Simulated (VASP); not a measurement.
Input of a VASP 6.6.1 run:

File INCAR:

```
ALGO = Normal ; EDIFF = 1E-7
EDIFFG = -0.08 ; ENCUT = 500
GGA = PE ; GGA_COMPAT = F
IBRION = 2 ; ISIF = 3
ISMEAR = 0 ; LASPH = T
LCHARG = F ; LREAL = F
LWAVE = F ; NELM = 120
NELMIN = 4 ; NSW = 36
PREC = Accurate ; SIGMA = 0.2
```

KPOINTS

```
k-points
0
Gamma
  3 3 3
```

The input POSCAR:

```
BaPt4I
1.0
    5.5821604500      0.0000000000      0.0000000000
    0.0000000000      5.5821604500      0.0000000000
    0.0000000000      0.0000000000      5.5821604500
Ba Pt I
1 4 1
Direct
    0.5000000000      0.5000000000      0.5000000000
    0.2106285500      0.2106285500      0.2106285500
    0.7893714500      0.7893714500      0.2106285500
    0.7893714500      0.2106285500      0.7893714500
    0.2106285500      0.7893714500      0.7893714500
    0.0000000000      0.0000000000      0.0000000000
```

Potentials or basis: VASP PAW PBE potentials, release 64 (Ba_sv, Pt, I).

Run with:

```sh
$ cat potpaw_PBE.64/Ba_sv/POTCAR potpaw_PBE.64/Pt/POTCAR potpaw_PBE.64/I/POTCAR > POTCAR
$ mpirun -np 1 vasp_std > vasp.out
```

Question: What does it give for the space group after relaxing (to 0.1 Å)?

Answer: P-43m (No. 215).

Question: Estimate the relaxed cell.

Answer: a = 6.036 Å, b = 6.036 Å, c = 6.036 Å, α = 90.00°, β = 90.00°, γ = 90.00°.

Question: Predict the band gap on the k mesh.

Answer: Zero (an odd number of electrons rules out a gap without spin polarisation).

Question: Predict the relaxed volume.

Answer: 36.65 Å³/atom.

Forces on the atoms (eV/Å):
```
Ba   0.000  0.000  0.000
Pt  -0.043 -0.043 -0.043
Pt   0.043  0.043 -0.043
Pt   0.043 -0.043  0.043
Pt  -0.043  0.043  0.043
I    0.000  0.000  0.000
```

Caveat: the k points lie up to 0.35 Å⁻¹ apart in the final cell, too coarse for converged energies and pressures of a metal; the volume moved by over 15 % at a fixed basis, so the end points are rough; spin-orbit coupling is left out, which moves the levels of the heavy elements; the relaxation stopped at a loose force limit of 0.08 eV/Å, so its end isn't a converged minimum.

Timing: the PBE cell relaxation behind this (6 atoms in its input) took 6.8 min (wall time) on one MPI rank of Intel Xeon 8481C. The host was shared with other jobs.
